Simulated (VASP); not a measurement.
# Si3Sn2 (P-3m1) in VASP: single point with PBE

Aim: the single point of Si3Sn2 with PBE.

Program: VASP 6.6.1. These are calculated values, not measurements. Logs are shortened: lines on timing, memory, paths and dates and some standing lists are left out, and cuts for length are marked.

**1. The cell of the first run**

It takes space group P-3m1 (No. 164, trigonal). Conventional cell: a = 4.692 Å, b = 4.692 Å, c = 5.902 Å, α = 90.00°, β = 90.00°, γ = 120.00°. Within 3.8 Å of Si (site symmetry -3m) lie 6 Si at 2.91 Å and 6 Sn at 3.26 Å. Si (site symmetry 3m) has 5 Sn at 2.81 to 3.02 Å and 6 Si at 2.91 to 3.44 Å within 3.7 Å. Within 3.7 Å of Sn (site symmetry 3m) lie 8 Si at 2.81 to 3.26 Å and 3 Sn at 3.53 Å.

The cell was generated, and may not be a known phase.

**2. Single point, PBE**

Input file INCAR:

```
ALGO = Normal
EDIFF = 1E-6
ENCUT = 500
GGA = PE
GGA_COMPAT = False
ISIF = 2
ISMEAR = 0
LASPH = True
LCHARG = False
LREAL = False
LWAVE = False
NBANDS = 28
NELM = 120
PREC = Accurate
SIGMA = 0.2
```

Input file KPOINTS:

```
k-points
0
Gamma
  4 4 3
```

Input file POSCAR:

```
Si3Sn2
1.0
    4.6922796634      0.0000000000      0.0000000000
   -2.3461398317      4.0636333902      0.0000000000
    0.0000000000      0.0000000000      5.9019622396
Si Sn
3 2
Direct
    0.0000000000      0.0000000000      0.0000000000
    0.3333333333      0.6666666667      0.8199789324
    0.6666666667      0.3333333333      0.1800210676
    0.3333333333      0.6666666667      0.3080872823
    0.6666666667      0.3333333333      0.6919127177
```

Potentials or basis: VASP PAW PBE potentials, release 64 (Si, Sn_d).

Started as:

```
$ cat potpaw_PBE.64/Si/POTCAR potpaw_PBE.64/Sn_d/POTCAR > POTCAR
$ mpirun -np 1 vasp_std > vasp.out
```

OUTCAR:

```text
EDIFF = 1E-6
   ENCUT = 500
   GGA = PE
   ISIF = 2
   ISMEAR = 0
   LASPH = True
   LREAL = False
   NELM = 120
   PREC = Accurate

 ion  position               nearest neighbor table
   1  0.000  0.000  0.000-   2 2.91   3 2.91   3 2.91   2 2.91   3 2.91   2 2.91   4 3.26   5 3.26
                             5 3.26   4 3.26   4 3.26   5 3.26
   2  0.333  0.667  0.820-   5 2.81   5 2.81   5 2.81   4 2.88   1 2.91   1 2.91   1 2.91   4 3.02

   3  0.667  0.333  0.180-   4 2.81   4 2.81   4 2.81   5 2.88   1 2.91   1 2.91   1 2.91   5 3.02

   4  0.333  0.667  0.308-   3 2.81   3 2.81   3 2.81   2 2.88   2 3.02   1 3.26   1 3.26   1 3.26
                             5 3.53   5 3.53   5 3.53
   5  0.667  0.333  0.692-   2 2.81   2 2.81   2 2.81   3 2.88   3 3.02   1 3.26   1 3.26   1 3.26
                             4 3.53   4 3.53   4 3.53

  LATTYP: Found a hexagonal cell.
 ALAT       =     4.6922796634
 C/A-ratio  =     1.2578027447

  Lattice vectors:

 A1 = (   4.6922796634,   0.0000000000,   0.0000000000)
 A2 = (  -2.3461398317,   4.0636333902,   0.0000000000)
 A3 = (   0.0000000000,   0.0000000000,   5.9019622396)

Analysis of symmetry for initial positions (statically):
=====================================================================
 Subroutine PRICEL returns:
 Original cell was already a primitive cell.

 Routine SETGRP: Setting up the symmetry group for a
 hexagonal supercell.

 Subroutine GETGRP returns: Found 12 space group operations
 (whereof 12 operations were pure point group operations)
 out of a pool of 24 trial point group operations.

The static configuration has the point symmetry D_3d.

Analysis of symmetry for dynamics (positions and initial velocities):
=====================================================================
 Subroutine PRICEL returns:
 Original cell was already a primitive cell.

 Routine SETGRP: Setting up the symmetry group for a
 hexagonal supercell.

 Subroutine GETGRP returns: Found 12 space group operations
 (whereof 12 operations were pure point group operations)
 out of a pool of 24 trial point group operations.

The dynamic configuration has the point symmetry D_3d.

 Subroutine INISYM returns: Found 12 space group operations
 (whereof 12 operations are pure point group operations),
 and found     1 'primitive' translations
[... 82 lines left out ...]
   LASPH  =      T    aspherical Exc in radial PAW
   ENCUT  =  500.0 eV  36.75 Ry    6.06 a.u.   8.56  8.56 10.76*2*pi/ulx,y,z
   NELM   =    120;   NELMIN=  2; NELMDL= -5     # of ELM steps
   EDIFF  = 0.1E-05   stopping-criterion for ELM
   LREAL  =      F    real-space projection
   EDIFFG = 0.1E-04   stopping-criterion for IOM
   NSW    =      0    number of steps for IOM
   IBRION =     -1    ionic relax: 0-MD 1-quasi-New 2-CG
   NFREE  =      0    steps in history (QN), initial steepest desc. (CG)
   ISIF   =      2    stress and relaxation
   ISYM   =      2    0-nonsym 1-usesym 2-fastsym
   POTIM  = 0.5000    time-step for ionic-motion
   TEBEG  =    0.0;   TEEND  =   0.0 temperature during run
   PSTRESS=    0.0 pullay stress
   NELECT =      40.0000    total number of electrons
   NUPDOWN=      -1.0000    fix difference up-down
   EMIN   =  10.00;   EMAX   =-10.00  energy-range for DOS
   EFERMI =   0.00;   METHOD = LEGACY
   ISMEAR =     0;   SIGMA  =   0.20  broadening in eV -4-tet -1-fermi 0-gaus
   EFERMI_NEDOS =   21; number of points for ismear=-14 and -15
   IALGO  =     38    algorithm
   IMIX   =      4    mixing-type and parameters
     AMIX     =   0.40;   BMIX     =  1.00
     AMIX_MAG =   1.60;   BMIX_MAG =  1.00
  volume/ion in A,a.u.               =      22.51       151.89
  Fermi-wavevector in a.u.,A,eV,Ry     =   1.159658  2.191436 18.297202  1.344806
  Thomas-Fermi vector in A             =   2.296248
   LORBIT       =      0    0 simple, 1 ext, 2 COOP (PROOUT), +10 PAW based schemes
   GGA     = PE    functional components
   LHFCALC =     F    Hartree Fock is set to
   AEXX    =    0.0000 exact exchange contribution
   IVDW    =     0    specifies the selected vdW correction
   LEPSILON=     F    determine dielectric tensor
   LRPA    =     F    only Hartree local field effects (RPA)
 non-spin polarized calculation
 Gauss-broadening in eV      SIGMA  =   0.20
  energy-cutoff  :      500.00
  volume of cell :      112.54
 maximum number of plane-waves:      2895
 NGX is ok and might be reduce to    36

 number of electron      40.0000015 magnetization

 Free energy of the ion-electron system (eV)
  ---------------------------------------------------
  ext. energy  EPLUGINS =         0.00000000
  ---------------------------------------------------
  free energy    TOTEN  =       -21.61944027 eV

  energy without entropy =      -21.57980554  energy(sigma->0) =      -21.59962291

 E-fermi :   7.1412     XC(G=0): -10.0165

 val. band max:        6.9192492758   @ k =   0.2500   0.2500   0.3333
 cond. band min:       7.1493673180   @ k =   0.0000   0.0000   0.0000
 fundamental gap:      0.2301180422
 Fermi energy:         7.1412153514

 k-point     1 :       0.0000    0.0000    0.0000
  band No.  band energies     occupation
      1     -14.1866      2.00000
      2     -14.1854      2.00000
      3     -14.1854      2.00000
      4     -14.1797      2.00000
      5     -14.1797      2.00000
      6     -14.1556      2.00000
[... 268 lines left out ...]
     27      12.1205      0.00000
     28      12.4740      0.00000

------------------------ aborting loop because EDIFF is reached ----------------------------------------

  FORCE on cell =-STRESS in cart. coord.  units (eV):
  Direction    XX          YY          ZZ          XY          YZ          ZX
  --------------------------------------------------------------------------------------
  -------------------------------------------------------------------------------------
  Total       -0.1476454     -0.1476454     -0.1765367      0.0000000      0.0000000      0.0000000
  in kB       -2.1020148     -2.1020148     -2.5133369      0.0000000      0.0000000      0.0000000
  external PRESSURE =      -2.2391222 kB  Pullay stress =       0.0000000 kB

 VOLUME and BASIS-vectors are now :
 -----------------------------------------------------------------------------
  energy-cutoff  :      500.00
  volume of cell :      112.54
      direct lattice vectors                 reciprocal lattice vectors
     4.692279663  0.000000000  0.000000000     0.213116027  0.123042596  0.000000000
    -2.346139832  4.063633390  0.000000000     0.000000000  0.246085191  0.000000000
     0.000000000  0.000000000  5.901962240     0.000000000  0.000000000  0.169435174

 POSITION                                       TOTAL-FORCE (eV/Angst)
 -----------------------------------------------------------------------------------
      0.00000      0.00000      0.00000         0.000000      0.000000      0.000000
     -0.00000      2.70909      4.83948        -0.000000     -0.000000     -0.019188
      2.34614      1.35454      1.06248         0.000000      0.000000      0.019188
     -0.00000      2.70909      1.81832         0.000000      0.000000     -0.028447
      2.34614      1.35454      4.08364        -0.000000     -0.000000      0.028447
 -----------------------------------------------------------------------------------
    total drift:                                0.000000      0.000000      0.000000

  FREE ENERGIE OF THE ION-ELECTRON SYSTEM (eV)
  ---------------------------------------------------
  free  energy   TOTEN  =       -21.6194402711 eV

  energy  without entropy=      -21.5798055405  energy(sigma->0) =      -21.59962291
```

stdout:

```text
POSCAR found type information on POSCAR SiSn
 POSCAR found :  2 types and       5 ions
 scaLAPACK will be used
 LDA part: xc-table for (Slater+PW92), standard interpolation
 POSCAR, INCAR and KPOINTS ok, starting setup
 FFT: planning ... GRIDC
 FFT: planning ... GRID_SOFT
 FFT: planning ... GRID
 WAVECAR not read
 entering main loop
```

Run time: 21 s. Hardware: 1 thread of Intel Xeon 8481C, shared host; peak memory 0.24 GiB.

Results:

```yaml
Free_energy: -21.6194 eV
Pressure: -0.2 GPa
Largest_force: 0.028 eV/Å
Band_gap_on_the_k_mesh: zero (bands 20 and 21 overlap by 0.83 eV)
```

Forces in eV/Å, atoms in the order of the input:
```
Si   0.000  0.000  0.000
Si   0.000  0.000 -0.019
Si   0.000  0.000  0.019
Sn   0.000  0.000 -0.028
Sn   0.000  0.000  0.028
```

Levels at points of the mesh, in eV from the Fermi level:
```
           k point  band 17  band 18  band 19  band 20  band 21  band 22  band 23  band 24
(0.00, 0.00, 0.00)    -2.69    -2.03    -2.03     0.01     0.28     0.36     0.36     1.69
(0.50, 0.00, 0.00)    -4.43    -2.73    -0.96    -0.43     1.12     1.19     3.19     3.96
```

Caveat: the k points lie up to 0.39 Å⁻¹ apart, too coarse for converged energies and pressures of a metal; spin-orbit coupling is left out, which moves the levels of the heavy elements.

The gap in the log of VASP goes by the Fermi energy; the results here count the filled bands.